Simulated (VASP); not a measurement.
Write the native input for VASP 6.6.1 that does the following.

| Quantity | Value |
| --- | --- |
| Task | relaxation of the atoms |
| Functional | PBEsol |
| Potentials or basis | VASP PAW PBE potentials, release 64 (Cd, As, Ge_d) |
| Cutoff | 520 eV |
| k mesh | 5 × 5 × 5 |
| Occupations | fermi-dirac, width 0.05 eV |
| Spin | no spin polarisation |
| Dipole correction | no |
| Further INCAR settings | ALGO = Normal; EDIFF = 1e-06; IBRION = 2; EDIFFG = -0.01; NSW = 60 |

The structure of CdGeAs2 lies in POSCAR:

```
CdGeAs2
1.0
   -2.9888745628      2.9888745628      5.4377248129
    2.9888745628     -2.9888745628      5.4377248129
    2.9888745628      2.9888745628     -5.4377248129
Cd As Ge
2 4 2
Direct
    0.5000000000      0.5000000000      0.0000000000
    0.2500000000      0.7500000000      0.5000000000
    0.0962175700      0.1250000000      0.4712175700
    0.3750000000      0.9037824300      0.0287824300
    0.6537824300      0.6250000000      0.5287824300
    0.8750000000      0.3462175700      0.9712175700
    0.7500000000      0.2500000000      0.5000000000
    0.0000000000      0.0000000000      0.0000000000
```

These files were run (other wordings do the same):

INCAR

```
SYSTEM = CdGeAs2
PREC     = Accurate       ! precision mode
ENCUT    = 520            ! plane-wave cutoff, eV
EDIFF    = 1E-6           ! SCF threshold, eV
ISMEAR   = -1             ! smearing method
SIGMA    = 0.05           ! smearing width, eV
LREAL    = .FALSE.        ! projectors in reciprocal space
LASPH    = .TRUE.         ! aspherical terms in the spheres
NELM     = 60             ! most SCF steps
ALGO     = Normal         ! electronic algorithm
ISIF     = 2              ! what is computed and relaxed
LWAVE    = .FALSE.        ! write WAVECAR
LCHARG   = .FALSE.        ! write CHGCAR
GGA      = PS             ! functional
IBRION   = 2              ! ionic algorithm
NSW      = 60             ! ionic steps
EDIFFG   = -0.01          ! ionic threshold
KPAR     = 4
```

KPOINTS

```
regular mesh
0
G
  5 5 5
  0 0 0
```

Potentials or basis: VASP PAW PBE potentials, release 64 (Cd, As, Ge_d).

The run is started by

```bash
$ cat potpaw_PBE.64/Cd/POTCAR potpaw_PBE.64/As/POTCAR potpaw_PBE.64/Ge_d/POTCAR > POTCAR
$ mpirun -np 4 vasp_std > vasp.out
```

It gave:

* Energy gained by relaxing: 0.7 meV/atom
* Ionic steps: 3
* Pressure after relaxing: 1.9 GPa
* Band gap on the k mesh: 0.25 eV

Caveat: semilocal functionals underestimate gaps, and a narrow one can read as zero; the PAW data sets were made with another functional, which shifts forces and pressure a little.

Run time: 82 s on 4 MPI ranks on Intel(R) Xeon(R) 6975P-C (Granite Rapids), with other jobs on the host, peak memory 0.51 GiB a rank.
